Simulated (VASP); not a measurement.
# Ni (Fm-3m) in VASP: a series of runs

Runs on Ni. Level: r2SCAN. Tasks: single point.

Program: VASP 6.6.1. These are calculated values, not measurements. Logs are shortened: lines on timing, memory, paths and dates and some standing lists are left out, and cuts for length are marked.

### 1 The cell of the first run

Symmetry: Fm-3m, No. 225, cubic system. Conventional cell: a = 3.466 Å, b = 3.466 Å, c = 3.466 Å, α = 90.00°, β = 90.00°, γ = 90.00°. Ni (site symmetry m-3m) has 12 Ni at 2.45 Å within 3.2 Å.

### 2 Single point, r2SCAN

Input file POSCAR:

```
Ni
1.0
    0.0000000000      1.7330608651      1.7330608651
    1.7330608651      0.0000000000      1.7330608651
    1.7330608651      1.7330608651      0.0000000000
Ni
1
Direct
    0.0000000000      0.0000000000      0.0000000000
```

Input file INCAR.step1:

```
ALGO = Normal
EDIFF = 1E-4
ENCUT = 520
GGA = PE
ISMEAR = 0
LASPH = T
LCHARG = F
LREAL = F
LWAVE = T
NBANDS = 11
NELM = 80
PREC = Accurate
SIGMA = 0.3
```

Input file INCAR.step2:

```
ALGO = Normal
EDIFF = 1E-6
ENCUT = 520
ISIF = 2
ISMEAR = 0
ISTART = 1
LASPH = T
LCHARG = F
LMIXTAU = T
LREAL = F
LWAVE = F
METAGGA = R2SCAN
NBANDS = 11
NELM = 80
PREC = Accurate
SIGMA = 0.3
```

Input file KPOINTS:

```
k-points
0
Gamma
  15 15 15
```

Potentials or basis: VASP PAW PBE potentials, release 64 (Ni).

The run is started by

```sh
$ cat potpaw_PBE.64/Ni/POTCAR > POTCAR
$ cp INCAR.step1 INCAR
$ mpirun -np 1 vasp_std > vasp.out
$ cp INCAR.step2 INCAR
$ mpirun -np 1 vasp_std > vasp.out
```

OUTCAR:

```text
EDIFF = 1E-6
   ENCUT = 520
   ISIF = 2
   ISMEAR = 0
   ISTART = 1
   LASPH = T
   LREAL = F
   METAGGA = R2SCAN
   NELM = 80
   PREC = Accurate

 ion  position               nearest neighbor table
   1  0.000  0.000  0.000-

  LATTYP: Found a face centered cubic cell.
 ALAT       =     3.4661217302

  Lattice vectors:

 A1 = (   0.0000000000,   1.7330608651,   1.7330608651)
 A2 = (   1.7330608651,   0.0000000000,   1.7330608651)
 A3 = (   1.7330608651,   1.7330608651,   0.0000000000)

Analysis of symmetry for initial positions (statically):
=====================================================================
 Subroutine PRICEL returns:
 Original cell was already a primitive cell.

 Routine SETGRP: Setting up the symmetry group for a
 face centered cubic supercell.

 Subroutine GETGRP returns: Found 48 space group operations
 (whereof 48 operations were pure point group operations)
 out of a pool of 48 trial point group operations.

The static configuration has the point symmetry O_h .

Analysis of symmetry for dynamics (positions and initial velocities):
=====================================================================
 Subroutine PRICEL returns:
 Original cell was already a primitive cell.

 Routine SETGRP: Setting up the symmetry group for a
 face centered cubic supercell.

 Subroutine GETGRP returns: Found 48 space group operations
 (whereof 48 operations were pure point group operations)
 out of a pool of 48 trial point group operations.

The dynamic configuration has the point symmetry O_h .

 Subroutine INISYM returns: Found 48 space group operations
 (whereof 48 operations are pure point group operations),
 and found     1 'primitive' translations

----------------------------------------------------------------------------------------

                                     Primitive cell

  volume of cell :      10.4105

  direct lattice vectors                    reciprocal lattice vectors
     0.000000000  1.733060865  1.733060865    -0.288506890  0.288506890  0.288506890
     1.733060865  0.000000000  1.733060865     0.288506890 -0.288506890  0.288506890
     1.733060865  1.733060865  0.000000000     0.288506890  0.288506890 -0.288506890

  length of vectors
     2.450918180  2.450918180  2.450918180     0.499708591  0.499708591  0.499708591

  position of ions in fractional coordinates (direct lattice)
     0.000000000  0.000000000  0.000000000

  ion indices of the primitive-cell ions
   primitive index   ion index
                 1           1

----------------------------------------------------------------------------------------

 KPOINTS: k-points

Automatic generation of k-mesh.
 Grid dimensions read from file:
 generate k-points for:   15   15   15

 Generating k-lattice:

  Cartesian coordinates                     Fractional coordinates (reciprocal lattice)
    -0.019233793  0.019233793  0.019233793     0.066666667  0.000000000  0.000000000
     0.019233793 -0.019233793  0.019233793     0.000000000  0.066666667  0.000000000
     0.019233793  0.019233793 -0.019233793     0.000000000  0.000000000  0.066666667

  Length of vectors
     0.033313906  0.033313906  0.033313906

  Shift w.r.t. Gamma in fractional coordinates (k-lattice)
     0.000000000  0.000000000  0.000000000

 Subroutine IBZKPT returns following result:
 ===========================================

 Found    120 irreducible k-points:

 Following reciprocal coordinates:
            Coordinates               Weight
  0.000000  0.000000  0.000000      1.000000
  0.066667  0.000000  0.000000      8.000000
  0.133333  0.000000  0.000000      8.000000
  0.200000  0.000000  0.000000      8.000000
  0.266667  0.000000  0.000000      8.000000
  0.333333  0.000000  0.000000      8.000000
[... 16 lines left out ...]
  0.133333  0.133333  0.000000      6.000000
  0.200000  0.133333  0.000000     24.000000
 [... further k-points ...]
   k-points           NKPTS =    120   k-points in BZ     NKDIM =    120   number of bands    NBANDS=     11
   number of dos      NEDOS =    301   number of ions     NIONS =      1
   total plane-waves  NPLWV =   5832
   dimension x,y,z NGX =    18 NGY =   18 NGZ =   18
   dimension x,y,z NGXF=    36 NGYF=   36 NGZF=   36
   ions per type =               1
   NGX,Y,Z   is equivalent  to a cutoff of  12.21, 12.21, 12.21 a.u.
   NGXF,Y,Z  is equivalent  to a cutoff of  24.42, 24.42, 24.42 a.u.
 SYSTEM =  unknown system
   PREC   = accura    normal or accurate (medium, high low for compatibility)
   ISTART =      1    job   : 0-new  1-cont  2-samecut
   ICHARG =      0    charge: 1-file 2-atom 10-const
   ISPIN  =      1    spin polarized calculation?
   LNONCOLLINEAR =      F non collinear calculations
   LSORBIT =      F    spin-orbit coupling
   LASPH  =      T    aspherical Exc in radial PAW
   ENCUT  =  520.0 eV  38.22 Ry    6.18 a.u.   4.56  4.56  4.56*2*pi/ulx,y,z
   NELM   =     80;   NELMIN=  2; NELMDL=  0     # of ELM steps
   EDIFF  = 0.1E-05   stopping-criterion for ELM
   LREAL  =      F    real-space projection
   EDIFFG = 0.1E-04   stopping-criterion for IOM
   NSW    =      0    number of steps for IOM
   IBRION =     -1    ionic relax: 0-MD 1-quasi-New 2-CG
   NFREE  =      0    steps in history (QN), initial steepest desc. (CG)
   ISIF   =      2    stress and relaxation
   ISYM   =      2    0-nonsym 1-usesym 2-fastsym
   POTIM  = 0.5000    time-step for ionic-motion
   TEBEG  =    0.0;   TEEND  =   0.0 temperature during run
   PSTRESS=    0.0 pullay stress
   NELECT =      10.0000    total number of electrons
   NUPDOWN=      -1.0000    fix difference up-down
   EMIN   =  10.00;   EMAX   =-10.00  energy-range for DOS
   EFERMI =   0.00;   METHOD = LEGACY
   ISMEAR =     0;   SIGMA  =   0.30  broadening in eV -4-tet -1-fermi 0-gaus
   EFERMI_NEDOS =   21; number of points for ismear=-14 and -15
   IALGO  =     38    algorithm
   IMIX   =      4    mixing-type and parameters
     AMIX     =   0.40;   BMIX     =  1.00
     AMIX_MAG =   1.60;   BMIX_MAG =  1.00
  volume/ion in A,a.u.               =      10.41        70.25
  Fermi-wavevector in a.u.,A,eV,Ry     =   1.615292  3.052459 35.499885  2.609168
  Thomas-Fermi vector in A             =   2.710063
   LORBIT       =      0    0 simple, 1 ext, 2 COOP (PROOUT), +10 PAW based schemes
   METAGGA = R2SCAN    functional components
   LHFCALC =     F    Hartree Fock is set to
   AEXX    =    0.0000 exact exchange contribution
   IVDW    =     0    specifies the selected vdW correction
   LEPSILON=     F    determine dielectric tensor
   LRPA    =     F    only Hartree local field effects (RPA)
 non-spin polarized calculation
 Gauss-broadening in eV      SIGMA  =   0.30
  energy-cutoff  :      520.00
  volume of cell :       10.41
 maximum number of plane-waves:       295
   NGX =  9   NGY =  9   NGZ =  9

 number of electron       9.9999995 magnetization

 Free energy of the ion-electron system (eV)
  ---------------------------------------------------
  ext. energy  EPLUGINS =         0.00000000
  ---------------------------------------------------
  free energy    TOTEN  =       -11.88992515 eV

  energy without entropy =      -11.78554947  energy(sigma->0) =      -11.83773731

 E-fermi :   9.6428     XC(G=0): -14.6582

 val. band max:        9.6375260722   @ k =  -0.3333   0.0667   0.0000
 cond. band min:       9.6446213688   @ k =   0.4667   0.2667   0.0000
 fundamental gap:      0.0070952966
 Fermi energy:         9.6427845255

 k-point     1 :       0.0000    0.0000    0.0000
  band No.  band energies     occupation
      1       0.1296      2.00000
      2       7.6090      2.00000
      3       7.6091      2.00000
      4       7.6091      2.00000
      5       8.7304      1.99998
      6       8.7304      1.99998
      7      34.7584      0.00000
      8      39.4323      0.00000
      9      39.4323      0.00000
     10      39.4325      0.00000
     11      42.3378      0.00000

 k-point     2 :       0.0667    0.0000    0.0000
  band No.  band energies     occupation
      1       0.3163      2.00000
      2       7.5556      2.00000
      3       7.6519      2.00000
      4       7.6519      2.00000
      5       8.7121      1.99999
      6       8.7121      1.99999
      7      34.1929      0.00000
      8      37.2936      0.00000
      9      38.9898      0.00000
     10      38.9900      0.00000
     11      42.9789      0.00000

 k-point     3 :       0.1333    0.0000    0.0000
  band No.  band energies     occupation
      1       0.8647      2.00000
      2       7.4161      2.00000
      3       7.7528      2.00000
      4       7.7528      2.00000
      5       8.6841      1.99999
      6       8.6841      1.99999
      7      31.5649      0.00000
      8      35.9928      0.00000
      9      38.2255      0.00000
     10      38.2256      0.00000
     11      43.5980      0.00000

 k-point     4 :       0.2000    0.0000    0.0000
  band No.  band energies     occupation
      1       1.7320      2.00000
      2       7.2538      2.00000
      3       7.8243      2.00000
      4       7.8243      2.00000
      5       8.7301      1.99998
      6       8.7301      1.99998
      7      28.0140      0.00000
      8      35.4389      0.00000
      9      37.5528      0.00000
     10      37.5529      0.00000
     11      43.7383      0.00000
[... 239 lines left out ...]
 k-point    22 :      -0.0667    0.0667    0.0000
  band No.  band energies     occupation
      1       0.6236      2.00000
      2       7.4600      2.00000
      3       7.7147      2.00000
      4       7.7315      2.00000
      5       8.6241      2.00000
      6       8.7530      1.99997
      7      33.2697      0.00000
      8      35.2397      0.00000
      9      37.9587      0.00000
     10      40.0991      0.00000
     11      42.5025      0.00000

 k-point    23 :       0.1333    0.1333    0.0000
  band No.  band energies     occupation
      1       1.1048      2.00000
      2       7.2449      2.00000
      3       7.8922      2.00000
      4       7.8922      2.00000
      5       8.4154      2.00000
      6       8.8563      1.99979
      7      33.3418      0.00000
      8      34.9720      0.00000
      9      34.9721      0.00000
     10      36.0008      0.00000
     11      43.6511      0.00000

 k-point    24 :       0.2000    0.1333    0.0000
  band No.  band energies     occupation
      1       1.7404      2.00000
      2       7.0646      2.00000
      3       7.9746      2.00000
      4       8.0266      2.00000
      5       8.3677      2.00000
      6       8.9288      1.99924
      7      30.8662      0.00000
      8      33.7932      0.00000
      9      33.8986      0.00000
     10      36.4329      0.00000
     11      41.8525      0.00000

 [... further k-points ...]

------------------------ aborting loop because EDIFF is reached ----------------------------------------

  FORCE on cell =-STRESS in cart. coord.  units (eV):
  Direction    XX          YY          ZZ          XY          YZ          ZX
  --------------------------------------------------------------------------------------
  -------------------------------------------------------------------------------------
  Total        0.0546155      0.0546155      0.0546155      0.0000000      0.0000000     -0.0000000
  in kB        8.4053372      8.4053372      8.4053372      0.0000000      0.0000000     -0.0000000
  external PRESSURE =       8.4053372 kB  Pullay stress =       0.0000000 kB

 VOLUME and BASIS-vectors are now :
 -----------------------------------------------------------------------------
  energy-cutoff  :      520.00
  volume of cell :       10.41
      direct lattice vectors                 reciprocal lattice vectors
     0.000000000  1.733060865  1.733060865    -0.288506890  0.288506890  0.288506890
     1.733060865  0.000000000  1.733060865     0.288506890 -0.288506890  0.288506890
     1.733060865  1.733060865  0.000000000     0.288506890  0.288506890 -0.288506890

 POSITION                                       TOTAL-FORCE (eV/Angst)
 -----------------------------------------------------------------------------------
      0.00000      0.00000      0.00000         0.000000      0.000000      0.000000
 -----------------------------------------------------------------------------------
    total drift:                                0.000000     -0.000000     -0.000000

  FREE ENERGIE OF THE ION-ELECTRON SYSTEM (eV)
  ---------------------------------------------------
  free  energy   TOTEN  =       -11.8899251533 eV

  energy  without entropy=      -11.7855494674  energy(sigma->0) =      -11.83773731
```

Run time: 32 s. Hardware: 1 thread of Intel Xeon 6975P-C (Granite Rapids), shared host; peak memory 0.12 GiB.

What came out:

```yaml
Free_energy: -11.8899 eV
Pressure: 0.8 GPa
Band_gap_on_the_k_mesh: zero (bands 5 and 6 overlap by 1.11 eV)
```

Caveat: so wide a smearing shifts energies and pressures; the PAW data sets were made with another functional, which shifts forces and pressure a little; the run has no spin polarisation.

### 3 Single point, r2SCAN

POSCAR is that of step 2.

Input file INCAR.step1:

```
  PREC = Accurate
  ENCUT = 520
  ISMEAR = 0
  SIGMA = 0.6
  LREAL = False
  LASPH = True
  NELM = 80
  NBANDS = 11
  GGA = PE
  ALGO = Normal
  EDIFF = 1E-4
  LWAVE = True
  LCHARG = False
```

Input file INCAR.step2:

```
  PREC = Accurate
  ENCUT = 520
  EDIFF = 1E-6
  ISMEAR = 0
  SIGMA = 0.6
  LREAL = False
  LASPH = True
  NELM = 80
  ALGO = Normal
  ISIF = 2
  LWAVE = False
  LCHARG = False
  METAGGA = R2SCAN
  LMIXTAU = True
  NBANDS = 11
  ISTART = 1
```

Input file KPOINTS:

```
regular mesh
0
Gamma
  15 15 15
```

Potentials or basis: VASP PAW PBE potentials, release 64 (Ni).

The run is started by

```sh
$ cat potpaw_PBE.64/Ni/POTCAR > POTCAR
$ cp INCAR.step1 INCAR
$ mpirun -np 1 vasp_std > vasp.out
$ cp INCAR.step2 INCAR
$ mpirun -np 1 vasp_std > vasp.out
```

Run time: 32 s. Hardware: 1 thread of Intel Xeon 6975P-C (Granite Rapids), shared host; peak memory 0.13 GiB.

The run converged. Its results:

| Property | Result |
| --- | --- |
| Free energy | -12.0199 eV |
| Pressure | 2.3 GPa |
| Band gap on the k mesh | zero (bands 5 and 6 overlap by 1.09 eV) |

Levels at points of the mesh, in eV from the Fermi level:
```tsv
k point	band 3	band 4	band 5	band 6	band 7	band 8
(0.00, 0.00, 0.00)	-2.13	-2.13	-1.00	-1.00	25.03	29.71
```

Caveat: so wide a smearing shifts energies and pressures; the PAW data sets were made with another functional, which shifts forces and pressure a little; the run has no spin polarisation.

The gap in the log of VASP goes by the Fermi energy; the results here count the filled bands.